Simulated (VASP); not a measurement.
# DyBe (Cmcm) in VASP: a series of runs

The runs below take DyBe through single point, with PBE.

Program: VASP 6.6.1. These are calculated values, not measurements. Logs are shortened: lines on timing, memory, paths and dates and some standing lists are left out, and cuts for length are marked.

## (1) The cell of the first run

The typed cell holds 4 atoms: a = 4.570 Å, b = 4.570 Å, c = 3.912 Å, α = 90.00°, β = 90.00°, γ = 120.05°.

## (2) Single point, PBE (17.68 Å³/atom)

The input, INCAR:

```
  ALGO = Normal
  EDIFF = 1E-6
  ENCUT = 600
  GGA = PE
  GGA_COMPAT = F
  ISIF = 2
  ISMEAR = 0
  LASPH = T
  LCHARG = F
  LMAXMIX = 6
  LREAL = F
  LWAVE = F
  NBANDS = 19
  NELM = 200
  PREC = Accurate
  SIGMA = 0.1
```

The input, KPOINTS:

```
k-points
0
Gamma
  10 10 10
```

The input, POSCAR:

```
DyBe
1.0
    2.2835318246     -3.9588990031      0.0000000000
    2.2835318246      3.9588990031      0.0000000000
    0.0000000000      0.0000000000      3.9122021570
Dy Be
2 2
Direct
    0.1666058475      0.8333941525      0.7500000000
    0.8333941525      0.1666058475      0.2500000000
    0.4997959609      0.5002040391      0.7500000000
    0.5002040391      0.4997959609      0.2500000000
```

Potentials or basis: VASP PAW PBE potentials, release 64 (Dy_3, Be), 4f in core.

Command:

```console
cat potpaw_PBE.64/Dy_3/POTCAR potpaw_PBE.64/Be/POTCAR > POTCAR
mpirun -np 1 vasp_std > vasp.out
```

OUTCAR:

```text
EDIFF = 1E-6
   ENCUT = 600
   GGA = PE
   ISIF = 2
   ISMEAR = 0
   LASPH = T
   LREAL = F
   NELM = 200
   PREC = Accurate

 ion  position               nearest neighbor table
   1  0.167  0.833  0.750-   3 2.64   3 2.64   3 2.64   2 3.28   2 3.28   2 3.28   2 3.28   2 3.28
                             2 3.28
   2  0.833  0.167  0.250-   4 2.64   4 2.64   4 2.64   1 3.28   1 3.28   1 3.28   1 3.28   1 3.28
                             1 3.28
   3  0.500  0.500  0.750-   4 1.96   4 1.96   1 2.64   1 2.64   1 2.64
   4  0.500  0.500  0.250-   3 1.96   3 1.96   2 2.64   2 2.64   2 2.64

  LATTYP: Found a base centered orthorhombic cell.
 ALAT       =     4.5670636492
 B/A-ratio  =     1.7336736718
 C/A-ratio  =     0.8566121380

  Lattice vectors:

 A1 = (   2.2835318246,  -3.9588990031,   0.0000000000)
 A2 = (   2.2835318246,   3.9588990031,   0.0000000000)
 A3 = (   0.0000000000,   0.0000000000,   3.9122021570)

Analysis of symmetry for initial positions (statically):
=====================================================================
 Subroutine PRICEL returns:
 Original cell was already a primitive cell.

 Routine SETGRP: Setting up the symmetry group for a
 base centered orthorhombic supercell.

 Subroutine GETGRP returns: Found  8 space group operations
 (whereof  4 operations were pure point group operations)
 out of a pool of  8 trial point group operations.

The static configuration has the point symmetry C_2h.
 The point group associated with its full space group is D_2h.

Analysis of symmetry for dynamics (positions and initial velocities):
=====================================================================
 Subroutine PRICEL returns:
 Original cell was already a primitive cell.

 Routine SETGRP: Setting up the symmetry group for a
 base centered orthorhombic supercell.

 Subroutine GETGRP returns: Found  8 space group operations
 (whereof  4 operations were pure point group operations)
 out of a pool of  8 trial point group operations.

The dynamic configuration has the point symmetry C_2h.
 The point group associated with its full space group is D_2h.

 Subroutine INISYM returns: Found  8 space group operations
 (whereof  4 operations are pure point group operations),
 and found     1 'primitive' translations

----------------------------------------------------------------------------------------

                                     Primitive cell

  volume of cell :      70.7347

  direct lattice vectors                    reciprocal lattice vectors
     2.283531825 -3.958899003  0.000000000     0.218959068 -0.126297741  0.000000000
     2.283531825  3.958899003  0.000000000     0.218959068  0.126297741  0.000000000
     0.000000000  0.000000000  3.912202157     0.000000000  0.000000000  0.255610513

  length of vectors
     4.570273396  4.570273396  3.912202157     0.252773006  0.252773006  0.255610513

  position of ions in fractional coordinates (direct lattice)
     0.166605848  0.833394152  0.750000000
     0.833394152  0.166605848  0.250000000
     0.499795961  0.500204039  0.750000000
     0.500204039  0.499795961  0.250000000

  ion indices of the primitive-cell ions
   primitive index   ion index
                 1           1
                 2           2
                 3           3
                 4           4

----------------------------------------------------------------------------------------

 KPOINTS: k-points

Automatic generation of k-mesh.
 Grid dimensions read from file:
 generate k-points for:   10   10   10

 Generating k-lattice:

  Cartesian coordinates                     Fractional coordinates (reciprocal lattice)
     0.021895907 -0.012629774  0.000000000     0.100000000  0.000000000  0.000000000
     0.021895907  0.012629774  0.000000000     0.000000000  0.100000000  0.000000000
     0.000000000  0.000000000  0.025561051     0.000000000  0.000000000  0.100000000

  Length of vectors
     0.025277301  0.025277301  0.025561051

  Shift w.r.t. Gamma in fractional coordinates (k-lattice)
     0.000000000  0.000000000  0.000000000

 Subroutine IBZKPT returns following result:
 ===========================================

 Found    186 irreducible k-points:

 Following reciprocal coordinates:
            Coordinates               Weight
  0.000000  0.000000  0.000000      1.000000
  0.100000 -0.000000  0.000000      4.000000
  0.200000 -0.000000  0.000000      4.000000
  0.300000  0.000000  0.000000      4.000000
  0.400000 -0.000000  0.000000      4.000000
  0.500000  0.000000  0.000000      2.000000
[... 16 lines left out ...]
  0.300000  0.300000  0.000000      2.000000
  0.400000  0.300000  0.000000      4.000000
 [... further k-points ...]
   k-points           NKPTS =    186   k-points in BZ     NKDIM =    186   number of bands    NBANDS=     19
   number of dos      NEDOS =    301   number of ions     NIONS =      4
   total plane-waves  NPLWV =  51200
   dimension x,y,z NGX =    40 NGY =   40 NGZ =   32
   dimension x,y,z NGXF=    80 NGYF=   80 NGZF=   64
   ions per type =               2   2
   NGX,Y,Z   is equivalent  to a cutoff of  14.55, 14.55, 13.60 a.u.
   NGXF,Y,Z  is equivalent  to a cutoff of  29.10, 29.10, 27.20 a.u.
 SYSTEM =  unknown system
   PREC   = accura    normal or accurate (medium, high low for compatibility)
   ISTART =      0    job   : 0-new  1-cont  2-samecut
   ICHARG =      2    charge: 1-file 2-atom 10-const
   ISPIN  =      1    spin polarized calculation?
   LNONCOLLINEAR =      F non collinear calculations
   LSORBIT =      F    spin-orbit coupling
   LASPH  =      T    aspherical Exc in radial PAW
   ENCUT  =  600.0 eV  44.10 Ry    6.64 a.u.   9.13  9.13  7.81*2*pi/ulx,y,z
   NELM   =    200;   NELMIN=  2; NELMDL= -5     # of ELM steps
   EDIFF  = 0.1E-05   stopping-criterion for ELM
   LREAL  =      F    real-space projection
   EDIFFG = 0.1E-04   stopping-criterion for IOM
   NSW    =      0    number of steps for IOM
   IBRION =     -1    ionic relax: 0-MD 1-quasi-New 2-CG
   NFREE  =      0    steps in history (QN), initial steepest desc. (CG)
   ISIF   =      2    stress and relaxation
   ISYM   =      2    0-nonsym 1-usesym 2-fastsym
   POTIM  = 0.5000    time-step for ionic-motion
   TEBEG  =    0.0;   TEEND  =   0.0 temperature during run
   PSTRESS=    0.0 pullay stress
   NELECT =      22.0000    total number of electrons
   NUPDOWN=      -1.0000    fix difference up-down
   EMIN   =  10.00;   EMAX   =-10.00  energy-range for DOS
   EFERMI =   0.00;   METHOD = LEGACY
   ISMEAR =     0;   SIGMA  =   0.10  broadening in eV -4-tet -1-fermi 0-gaus
   EFERMI_NEDOS =   21; number of points for ismear=-14 and -15
   IALGO  =     38    algorithm
   IMIX   =      4    mixing-type and parameters
     AMIX     =   0.40;   BMIX     =  1.00
     AMIX_MAG =   1.60;   BMIX_MAG =  1.00
  volume/ion in A,a.u.               =      17.68       119.34
  Fermi-wavevector in a.u.,A,eV,Ry     =   1.109187  2.096060 16.739193  1.230296
  Thomas-Fermi vector in A             =   2.245724
   LORBIT       =      0    0 simple, 1 ext, 2 COOP (PROOUT), +10 PAW based schemes
   GGA     = PE    functional components
   LHFCALC =     F    Hartree Fock is set to
   AEXX    =    0.0000 exact exchange contribution
   IVDW    =     0    specifies the selected vdW correction
   LEPSILON=     F    determine dielectric tensor
   LRPA    =     F    only Hartree local field effects (RPA)
 non-spin polarized calculation
 Gauss-broadening in eV      SIGMA  =   0.10
  energy-cutoff  :      600.00
  volume of cell :       70.73
 maximum number of plane-waves:      2383
 NGX is ok and might be reduce to    40

 number of electron      22.0000001 magnetization

 Free energy of the ion-electron system (eV)
  ---------------------------------------------------
  ext. energy  EPLUGINS =         0.00000000
  ---------------------------------------------------
  free energy    TOTEN  =       -16.39998242 eV

  energy without entropy =      -16.39354033  energy(sigma->0) =      -16.39676137

 E-fermi :   4.0371     XC(G=0): -10.4981

 val. band max:        4.0324259443   @ k =   0.5000   0.5000   0.3000
 cond. band min:       4.0455506328   @ k =   0.4000  -0.0000   0.5000
 fundamental gap:      0.0131246885
 Fermi energy:         4.0370772411

 k-point     1 :       0.0000    0.0000    0.0000
  band No.  band energies     occupation
      1     -18.9834      2.00000
      2     -18.9824      2.00000
      3     -18.9368      2.00000
      4     -18.4751      2.00000
      5     -18.4750      2.00000
      6     -18.3362      2.00000
[... 11 lines left out ...]
     18       8.8815      0.00000
     19      11.7760      0.00000

 k-point     2 :       0.1000   -0.0000    0.0000
  band No.  band energies     occupation
      1     -18.9947      2.00000
      2     -18.9811      2.00000
      3     -18.9239      2.00000
      4     -18.4866      2.00000
      5     -18.4652      2.00000
      6     -18.3495      2.00000
[... 11 lines left out ...]
     18       9.2655      0.00000
     19      11.2599      0.00000

 k-point     3 :       0.2000   -0.0000    0.0000
  band No.  band energies     occupation
      1     -19.0232      2.00000
      2     -18.9769      2.00000
      3     -18.8870      2.00000
      4     -18.5171      2.00000
      5     -18.4414      2.00000
      6     -18.3875      2.00000
[... 11 lines left out ...]
     18      10.0362      0.00000
     19      10.1841      0.00000

 k-point     4 :       0.3000    0.0000    0.0000
  band No.  band energies     occupation
      1     -19.0554      2.00000
      2     -18.9709      2.00000
      3     -18.8318      2.00000
      4     -18.5552      2.00000
      5     -18.4442      2.00000
      6     -18.4150      2.00000
[... 407 lines left out ...]
     18      10.0324      0.00000
     19      10.1675      0.00000

 k-point    23 :       0.3000    0.3000    0.0000
  band No.  band energies     occupation
      1     -19.1522      2.00000
      2     -18.8165      2.00000
      3     -18.7222      2.00000
      4     -18.6770      2.00000
      5     -18.6011      2.00000
      6     -18.3602      2.00000
[... 11 lines left out ...]
     18       8.1794      0.00000
     19       8.3354      0.00000

 k-point    24 :       0.4000    0.3000    0.0000
  band No.  band energies     occupation
      1     -19.1520      2.00000
      2     -18.8160      2.00000
      3     -18.7227      2.00000
      4     -18.6771      2.00000
      5     -18.6009      2.00000
      6     -18.3602      2.00000
[... 11 lines left out ...]
     18       8.1758      0.00000
     19       8.3350      0.00000

 [... further k-points ...]
[... 5 lines left out ...]
  --------------------------------------------------------------------------------------
  -------------------------------------------------------------------------------------
  Total        3.2510219      3.2396344      3.1967880      0.0000000     -0.0000000      0.0000000
  in kB       73.6372734     73.3793414     72.4088483      0.0000000     -0.0000000      0.0000000
  external PRESSURE =      73.1418210 kB  Pullay stress =       0.0000000 kB

 VOLUME and BASIS-vectors are now :
 -----------------------------------------------------------------------------
  energy-cutoff  :      600.00
  volume of cell :       70.73
      direct lattice vectors                 reciprocal lattice vectors
     2.283531825 -3.958899003  0.000000000     0.218959068 -0.126297741  0.000000000
     2.283531825  3.958899003  0.000000000     0.218959068  0.126297741  0.000000000
     0.000000000  0.000000000  3.912202157     0.000000000  0.000000000  0.255610513

 POSITION                                       TOTAL-FORCE (eV/Angst)
 -----------------------------------------------------------------------------------
      2.28353      2.63975      2.93415         0.000000     -0.001175      0.000000
      2.28353     -2.63975      0.97805         0.000000      0.001175     -0.000000
      2.28353      0.00162      2.93415         0.000000     -0.000198      0.000000
      2.28353     -0.00162      0.97805         0.000000      0.000198      0.000000
 -----------------------------------------------------------------------------------
    total drift:                               -0.000000     -0.000000     -0.000000

  FREE ENERGIE OF THE ION-ELECTRON SYSTEM (eV)
  ---------------------------------------------------
  free  energy   TOTEN  =       -16.3999824157 eV

  energy  without entropy=      -16.3935403308  energy(sigma->0) =      -16.39676137
```

Run time: 2.2 min. Hardware: 1 thread of Intel Xeon 6975P-C (Granite Rapids), shared host; peak memory 0.41 GiB.

What came out:

- Free energy: -16.4000 eV
- Pressure: 7.3 GPa
- Band gap on the k mesh: zero (bands 11 and 12 overlap by 1.84 eV)

Caveat: the cell stands under pressure; spin-orbit coupling is left out, which moves the levels of the heavy elements; the 4f electrons are frozen in the core, so they carry no moment and show no levels.

## (3) Single point, PBE (18.27 Å³/atom)

This run uses another cell than the first one, of 18.27 Å³/atom.

The input, INCAR:

```
ALGO     = Normal         # electronic algorithm
EDIFF    = 1E-6           # SCF threshold, eV
ENCUT    = 600            # plane-wave cutoff, eV
GGA      = PE             # functional
GGA_COMPAT= False        
ISIF     = 2              # what is computed and relaxed
ISMEAR   = 0              # smearing method
LASPH    = True           # aspherical terms in the spheres
LCHARG   = True           # write CHGCAR
LELF     = True           # ELF
LMAXMIX  = 6              # l up to which the mixer works
LREAL    = False          # projectors in reciprocal space
LVHAR    = True         
LWAVE    = False          # write WAVECAR
NBANDS   = 19             # bands
NELM     = 200            # most SCF steps
PREC     = Accurate       # precision mode
SIGMA    = 0.1            # smearing width, eV
```

KPOINTS is that of step 2.

The input, POSCAR:

```
DyBe
1.0
    2.3093009624     -4.0035473215      0.0000000000
    2.3093009624      4.0035473215      0.0000000000
    0.0000000000      0.0000000000      3.9515159360
Dy Be
2 2
Direct
    0.1665959074      0.8334040926      0.7500000000
    0.8334040926      0.1665959074      0.2500000000
    0.4997305245      0.5002694755      0.7500000000
    0.5002694755      0.4997305245      0.2500000000
```

Potentials or basis: VASP PAW PBE potentials, release 64 (Dy_3, Be), 4f in core.

Command:

```console
cat potpaw_PBE.64/Dy_3/POTCAR potpaw_PBE.64/Be/POTCAR > POTCAR
mpirun -np 1 vasp_std > vasp.out
```

OUTCAR:

```text
EDIFF = 1E-6
   ENCUT = 600
   GGA = PE
   ISIF = 2
   ISMEAR = 0
   LASPH = True
   LREAL = False
   NELM = 200
   PREC = Accurate

 ion  position               nearest neighbor table
   1  0.167  0.833  0.750-   3 2.67   3 2.67   3 2.67   2 3.32   2 3.32   2 3.32   2 3.32   2 3.32
                             2 3.32
   2  0.833  0.167  0.250-   4 2.67   4 2.67   4 2.67   1 3.32   1 3.32   1 3.32   1 3.32   1 3.32
                             1 3.32
[... 735 lines left out ...]
  Direction    XX          YY          ZZ          XY          YZ          ZX
  --------------------------------------------------------------------------------------
  -------------------------------------------------------------------------------------
  Total        2.1025915      2.1051695      2.1183138      0.0000000      0.0000000      0.0000000
  in kB       46.1048113     46.1613412     46.4495630      0.0000000      0.0000000      0.0000000
  external PRESSURE =      46.2385718 kB  Pullay stress =       0.0000000 kB

 VOLUME and BASIS-vectors are now :
 -----------------------------------------------------------------------------
  energy-cutoff  :      600.00
  volume of cell :       73.07
      direct lattice vectors                 reciprocal lattice vectors
     2.309300962 -4.003547322  0.000000000     0.216515737 -0.124889244  0.000000000
     2.309300962  4.003547322  0.000000000     0.216515737  0.124889244  0.000000000
     0.000000000  0.000000000  3.951515936     0.000000000  0.000000000  0.253067434

 POSITION                                       TOTAL-FORCE (eV/Angst)
 -----------------------------------------------------------------------------------
      2.30930      2.66960      2.96364         0.000000      0.001191      0.000000
      2.30930     -2.66960      0.98788         0.000000     -0.001191      0.000000
      2.30930      0.00216      2.96364         0.000000     -0.002764     -0.000000
      2.30930     -0.00216      0.98788         0.000000      0.002764     -0.000000
 -----------------------------------------------------------------------------------
    total drift:                               -0.000000     -0.000000      0.000000

  FREE ENERGIE OF THE ION-ELECTRON SYSTEM (eV)
  ---------------------------------------------------
  free  energy   TOTEN  =       -16.4863701565 eV

  energy  without entropy=      -16.4797432524  energy(sigma->0) =      -16.48305670
```

OSZICAR:

```text
N       E                     dE             d eps       ncg     rms          rms(c)
DAV:   1     0.864629325915E+02    0.86463E+02   -0.10681E+04  7068   0.116E+03
DAV:   2    -0.118605239273E+02   -0.98323E+02   -0.96046E+02  7076   0.326E+02
DAV:   3    -0.177426983012E+02   -0.58822E+01   -0.56197E+01 10440   0.480E+01
DAV:   4    -0.178980808432E+02   -0.15538E+00   -0.15429E+00  9261   0.758E+00
DAV:   5    -0.179000711813E+02   -0.19903E-02   -0.19893E-02  9455   0.103E+00    0.292E+01
DAV:   6    -0.164701879607E+02    0.14299E+01   -0.39432E+00  9261   0.749E+00    0.189E+01
DAV:   7    -0.165041299101E+02   -0.33942E-01   -0.96999E-01 10370   0.427E+00    0.690E+00
DAV:   8    -0.164902364530E+02    0.13893E-01   -0.25092E-01  8542   0.203E+00    0.116E+00
DAV:   9    -0.164863108304E+02    0.39256E-02   -0.23927E-02  8453   0.713E-01    0.691E-02
DAV:  10    -0.164863792472E+02   -0.68417E-04   -0.74383E-04  9343   0.149E-01    0.103E-01
DAV:  11    -0.164863722401E+02    0.70071E-05   -0.10833E-04  9217   0.485E-02    0.420E-02
DAV:  12    -0.164863703180E+02    0.19221E-05   -0.13227E-05  9004   0.195E-02    0.249E-03
DAV:  13    -0.164863701565E+02    0.16148E-06   -0.54757E-07  4795   0.487E-03
   1 F= -.16486370E+02 E0= -.16483057E+02  d E =-.662690E-02
```

stdout:

```text
POSCAR found type information on POSCAR DyBe
 POSCAR found :  2 types and       4 ions
 scaLAPACK will be used
 LDA part: xc-table for (Slater+PW92), standard interpolation
 POSCAR, INCAR and KPOINTS ok, starting setup
 FFT: planning ... GRIDC
 FFT: planning ... GRID_SOFT
 FFT: planning ... GRID
 WAVECAR not read
 entering main loop
```

Wall time 2.3 min (1 thread of Intel Xeon 6975P-C (Granite Rapids), shared host); peak memory 0.43 GiB.

Results:

| Item | Value |
| --- | --- |
| Free energy | -16.4864 eV |
| Pressure | 4.6 GPa |
| Band gap on the k mesh | zero (bands 11 and 12 overlap by 1.78 eV) |

Forces in eV/Å, atoms in the order of the input:
```
Dy   0.000  0.001  0.000
Dy   0.000 -0.001  0.000
Be   0.000 -0.003  0.000
Be   0.000  0.003  0.000
```

Caveat: the cell stands under pressure; spin-orbit coupling is left out, which moves the levels of the heavy elements; the 4f electrons are frozen in the core, so they carry no moment and show no levels.

[end of part 1 of 2]

The gap in the log of VASP goes by the Fermi energy; the results here count the filled bands.